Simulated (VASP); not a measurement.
# Bi2Te3 in VASP: further runs, part 2 of 2

VASP 6.6.1. Earlier steps stand in the parts before.

## 3. Relaxation of cell and atoms, PBE+D3(BJ)

This run uses another cell than the first one.

File INCAR:

```
  ALGO = Normal
  EDIFF = 1E-7
  EDIFFG = -0.005
  ENCUT = 600
  GGA = PE
  IBRION = 2
  ISIF = 3
  ISMEAR = 0
  IVDW = 12
  KPAR = 4
  LASPH = True
  LATTICE_CONSTRAINTS = .TRUE. .TRUE. .FALSE.
  LCHARG = False
  LREAL = False
  LWAVE = False
  NELM = 80
  NSW = 90
  PREC = Accurate
  SIGMA = 0.03
```

File KPOINTS:

```
k-points
0
Gamma
  9 9 1
```

File POSCAR:

```
Bi2Te3                                  
1.0
    4.3679492773     -0.0000000000      0.0000000000
   -2.1839746386      3.7827550356      0.0000000000
    0.0000000000      0.0000000000     35.7187570000
  Te              Bi            
     6     4
Direct
     0.0000000000000000    0.0000000000000000    0.2521227489889660
     0.6666666699999979    0.3333333300000021    0.3577311811848252
     0.3333333300000021    0.6666666699999979    0.4634343755147131
     0.6666666699999979    0.3333333300000021    0.5365656244852869
     0.3333333300000021    0.6666666699999979    0.6422688188151747
     0.0000000000000000    0.0000000000000000    0.7478772510110342
     0.3333333300000021    0.6666666699999979    0.3006332136928207
     0.0000000000000000    0.0000000000000000    0.4146200454811035
     0.0000000000000000    0.0000000000000000    0.5853799545188964
     0.6666666699999979    0.3333333300000021    0.6993667863071793
```

Potentials or basis: VASP PAW PBE potentials, release 64 (Te, Bi_d).

Started as:

```sh
> cat potpaw_PBE.64/Te/POTCAR potpaw_PBE.64/Bi_d/POTCAR > POTCAR
> mpirun -np 4 vasp_std > vasp.out
```

OUTCAR:

```text
EDIFF = 1E-7
   EDIFFG = -0.005
   ENCUT = 600
   GGA = PE
   IBRION = 2
   ISIF = 3
   ISMEAR = 0
   IVDW = 12
   LASPH = True
   LREAL = False
   NELM = 80
   NSW = 90
   PREC = Accurate
 IVDW          = 12

 ion  position               nearest neighbor table
   1  0.000  0.000  0.252-   7 3.06   7 3.06   7 3.06
   2  0.667  0.333  0.358-   8 3.24   8 3.24   8 3.24   7 3.24   7 3.24   7 3.24
   3  0.333  0.667  0.463-   8 3.07   8 3.07   8 3.07   4 3.63   4 3.63   4 3.63
   4  0.667  0.333  0.537-   9 3.07   9 3.07   9 3.07   3 3.63   3 3.63   3 3.63
   5  0.333  0.667  0.642-   9 3.24   9 3.24   9 3.24  10 3.24  10 3.24  10 3.24
   6  0.000  0.000  0.748-  10 3.06  10 3.06  10 3.06
   7  0.333  0.667  0.301-   1 3.06   1 3.06   1 3.06   2 3.24   2 3.24   2 3.24
   8  0.000  0.000  0.415-   3 3.07   3 3.07   3 3.07   2 3.24   2 3.24   2 3.24
   9  0.000  0.000  0.585-   4 3.07   4 3.07   4 3.07   5 3.24   5 3.24   5 3.24
  10  0.667  0.333  0.699-   6 3.06   6 3.06   6 3.06   5 3.24   5 3.24   5 3.24

  LATTYP: Found a hexagonal cell.
 ALAT       =     4.3679492773
 C/A-ratio  =     8.1774660676

  Lattice vectors:

 A1 = (   4.3679492773,   0.0000000000,   0.0000000000)
 A2 = (  -2.1839746386,   3.7827550356,   0.0000000000)
 A3 = (   0.0000000000,   0.0000000000,  35.7187570000)

Analysis of symmetry for initial positions (statically):
=====================================================================
 Subroutine PRICEL returns:
 Original cell was already a primitive cell.

 Routine SETGRP: Setting up the symmetry group for a
 hexagonal supercell.

 Subroutine GETGRP returns: Found 12 space group operations
 (whereof 12 operations were pure point group operations)
 out of a pool of 24 trial point group operations.

The static configuration has the point symmetry D_3d.

Analysis of symmetry for dynamics (positions and initial velocities):
=====================================================================
 Subroutine PRICEL returns:
 Original cell was already a primitive cell.

 Routine SETGRP: Setting up the symmetry group for a
 hexagonal supercell.

 Subroutine GETGRP returns: Found 12 space group operations
 (whereof 12 operations were pure point group operations)
 out of a pool of 24 trial point group operations.

The dynamic configuration has the point symmetry D_3d.

 Subroutine INISYM returns: Found 12 space group operations
 (whereof 12 operations are pure point group operations),
 and found     1 'primitive' translations

----------------------------------------------------------------------------------------

                                     Primitive cell

  volume of cell :     590.1768

  direct lattice vectors                    reciprocal lattice vectors
     4.367949277  0.000000000  0.000000000     0.228940387  0.132178794  0.000000000
    -2.183974639  3.782755036  0.000000000     0.000000000  0.264357589  0.000000000
     0.000000000  0.000000000 35.718757000     0.000000000  0.000000000  0.027996495

  length of vectors
     4.367949277  4.367949276 35.718757000     0.264357589  0.264357589  0.027996495

  position of ions in fractional coordinates (direct lattice)
     0.000000000  0.000000000  0.252122749
     0.666666670  0.333333330  0.357731181
     0.333333330  0.666666670  0.463434376
     0.666666670  0.333333330  0.536565624
     0.333333330  0.666666670  0.642268819
     0.000000000  0.000000000  0.747877251
     0.333333330  0.666666670  0.300633214
     0.000000000  0.000000000  0.414620045
     0.000000000  0.000000000  0.585379955
     0.666666670  0.333333330  0.699366786

  ion indices of the primitive-cell ions
   primitive index   ion index
                 1           1
                 2           2
                 3           3
                 4           4
                 5           5
                 6           6
                 7           7
                 8           8
                 9           9
                10          10

----------------------------------------------------------------------------------------

 KPOINTS: k-points

Automatic generation of k-mesh.
 Grid dimensions read from file:
 generate k-points for:    9    9    1

 Generating k-lattice:

  Cartesian coordinates                     Fractional coordinates (reciprocal lattice)
     0.025437821  0.014686533  0.000000000     0.111111111  0.000000000  0.000000000
     0.000000000  0.029373065  0.000000000     0.000000000  0.111111111  0.000000000
     0.000000000  0.000000000  0.027996495     0.000000000  0.000000000  1.000000000

  Length of vectors
     0.029373065  0.029373065  0.027996495

  Shift w.r.t. Gamma in fractional coordinates (k-lattice)
     0.000000000  0.000000000  0.000000000

 Subroutine IBZKPT returns following result:
 ===========================================

 Found     12 irreducible k-points:

 Following reciprocal coordinates:
            Coordinates               Weight
  0.000000  0.000000  0.000000      1.000000
  0.111111  0.000000  0.000000      6.000000
  0.222222  0.000000  0.000000      6.000000
  0.333333  0.000000  0.000000      6.000000
  0.444444  0.000000  0.000000      6.000000
  0.111111  0.111111  0.000000      6.000000
  0.222222  0.111111  0.000000     12.000000
  0.333333  0.111111  0.000000     12.000000
  0.444444  0.111111  0.000000      6.000000
  0.222222  0.222222  0.000000      6.000000
  0.333333  0.222222  0.000000     12.000000
  0.333333  0.333333  0.000000      2.000000
   k-points           NKPTS =     12   k-points in BZ     NKDIM =     12   number of bands    NBANDS=     57
   number of dos      NEDOS =    301   number of ions     NIONS =     10
   total plane-waves  NPLWV = 373248
   dimension x,y,z NGX =    36 NGY =   36 NGZ =  288
   dimension x,y,z NGXF=    72 NGYF=   72 NGZF=  576
   ions per type =               6   4
   NGX,Y,Z   is equivalent  to a cutoff of  13.70, 13.70, 13.40 a.u.
   NGXF,Y,Z  is equivalent  to a cutoff of  27.40, 27.40, 26.81 a.u.
 SYSTEM =  unknown system
   PREC   = accura    normal or accurate (medium, high low for compatibility)
   ISTART =      0    job   : 0-new  1-cont  2-samecut
   ICHARG =      2    charge: 1-file 2-atom 10-const
   ISPIN  =      1    spin polarized calculation?
   LNONCOLLINEAR =      F non collinear calculations
   LSORBIT =      F    spin-orbit coupling
   LASPH  =      T    aspherical Exc in radial PAW
   ENCUT  =  600.0 eV  44.10 Ry    6.64 a.u.   8.72  8.72 71.34*2*pi/ulx,y,z
   NELM   =     80;   NELMIN=  2; NELMDL= -5     # of ELM steps
   EDIFF  = 0.1E-06   stopping-criterion for ELM
   LREAL  =      F    real-space projection
   EDIFFG = -.5E-02   stopping-criterion for IOM
   NSW    =     90    number of steps for IOM
   IBRION =      2    ionic relax: 0-MD 1-quasi-New 2-CG
   NFREE  =      1    steps in history (QN), initial steepest desc. (CG)
   ISIF   =      3    stress and relaxation
   ISYM   =      2    0-nonsym 1-usesym 2-fastsym
   POTIM  = 0.5000    time-step for ionic-motion
   TEBEG  =    0.0;   TEEND  =   0.0 temperature during run
   PSTRESS=    0.0 pullay stress
   NELECT =      96.0000    total number of electrons
   NUPDOWN=      -1.0000    fix difference up-down
   EMIN   =  10.00;   EMAX   =-10.00  energy-range for DOS
   EFERMI =   0.00;   METHOD = LEGACY
   ISMEAR =     0;   SIGMA  =   0.03  broadening in eV -4-tet -1-fermi 0-gaus
   EFERMI_NEDOS =   21; number of points for ismear=-14 and -15
   IALGO  =     38    algorithm
   IMIX   =      4    mixing-type and parameters
     AMIX     =   0.40;   BMIX     =  1.00
     AMIX_MAG =   1.60;   BMIX_MAG =  1.00
  volume/ion in A,a.u.               =      59.02       398.27
  Fermi-wavevector in a.u.,A,eV,Ry     =   0.893658  1.688768 10.865940  0.798624
  Thomas-Fermi vector in A             =   2.015763
   LORBIT       =      0    0 simple, 1 ext, 2 COOP (PROOUT), +10 PAW based schemes
   GGA     = PE    functional components
   LHFCALC =     F    Hartree Fock is set to
   AEXX    =    0.0000 exact exchange contribution
   IVDW    =    12    specifies the selected vdW correction
   LEPSILON=     F    determine dielectric tensor
   LRPA    =     F    only Hartree local field effects (RPA)
 conjugate gradient relaxation of ions
 non-spin polarized calculation
 Gauss-broadening in eV      SIGMA  =   0.03
  energy-cutoff  :      600.00
  volume of cell :      590.18
 maximum number of plane-waves:     19747
 NGX is ok and might be reduce to    36
   NGX = 17   NGY = 17   NGZ =143

--------------------------------------- Ionic step        1  -------------------------------------------

 number of electron      95.9999991 magnetization

 Free energy of the ion-electron system (eV)
  ---------------------------------------------------
  ext. energy  EPLUGINS =         0.00000000
  ---------------------------------------------------
  free energy    TOTEN  =       -36.64697128 eV

  energy without entropy =      -36.64697128  energy(sigma->0) =      -36.64697128

------------------------ aborting loop because EDIFF is reached ----------------------------------------

 Edisp (eV)   -4.02702

 E8    (eV) :    -1.9446
[... 135 lines left out ...]
--------------------------------------- Ionic step        4  -------------------------------------------

 number of electron      95.9999991 magnetization

 Free energy of the ion-electron system (eV)
  ---------------------------------------------------
  ext. energy  EPLUGINS =         0.00000000
  ---------------------------------------------------
  free energy    TOTEN  =       -36.64675231 eV

  energy without entropy =      -36.64675231  energy(sigma->0) =      -36.64675231

 E-fermi :   1.5154     XC(G=0):  -5.6751

 val. band max:        1.3023967192   @ k =   0.0000   0.0000   0.0000
 cond. band min:       1.8826747118   @ k =   0.0000   0.0000   0.0000
 fundamental gap:      0.5802779927
 Fermi energy:         1.5153547064

 k-point     1 :       0.0000    0.0000    0.0000
  band No.  band energies     occupation
      1     -21.7250      2.00000
      2     -21.7250      2.00000
      3     -21.7250      2.00000
      4     -21.7250      2.00000
      5     -21.7140      2.00000
      6     -21.7140      2.00000
[... 750 lines left out ...]
  FREE ENERGIE OF THE ION-ELECTRON SYSTEM (eV)
  ---------------------------------------------------
  free  energy   TOTEN  =       -40.6740159549 eV

  energy  without entropy=      -40.6740159549  energy(sigma->0) =      -40.67401595

 reached required accuracy - stopping structural energy minimisation
```

It took 8.7 min on 4 MPI ranks of Intel Xeon 6975P-C (Granite Rapids), shared host; peak memory 1.1 GiB.

Results:

```
Free energy                  : -40.6740 eV
Energy gained by relaxing    : 0.0 meV/atom
Ionic steps                  : 4
Largest force after relaxing : 0.004 eV/Å
Band gap on the k mesh       : 0.58 eV
Dispersion energy per atom   : -0.403 eV
```

Forces in eV/Å, atoms in the order of the input:
```
Te   0.000  0.000 -0.003
Te   0.000  0.000  0.000
Te   0.000  0.000  0.003
Te   0.000  0.000 -0.003
Te   0.000  0.000  0.000
Te   0.000  0.000  0.003
Bi   0.000  0.000  0.002
Bi   0.000  0.000  0.004
Bi   0.000  0.000 -0.004
Bi   0.000  0.000 -0.002
```

Final structure:
```
Te Bi
1.0
     4.36779    0.00000    0.00000
    -2.18390    3.78262    0.00000
     0.00000    0.00000   35.71876
Te Bi
6 4
Cartesian
  -2.1839 3.7826 9.0060
  2.1839 1.2609 12.7778
  0.0000 2.5217 16.5547
  2.1839 1.2609 19.1640
  0.0000 2.5217 22.9410
  0.0000 0.0000 26.7127
  0.0000 2.5217 10.7373
  0.0000 0.0000 14.8102
  0.0000 0.0000 20.9086
  2.1839 1.2609 24.9815
```

Caveat: spin-orbit coupling is left out, which moves the levels of the heavy elements.
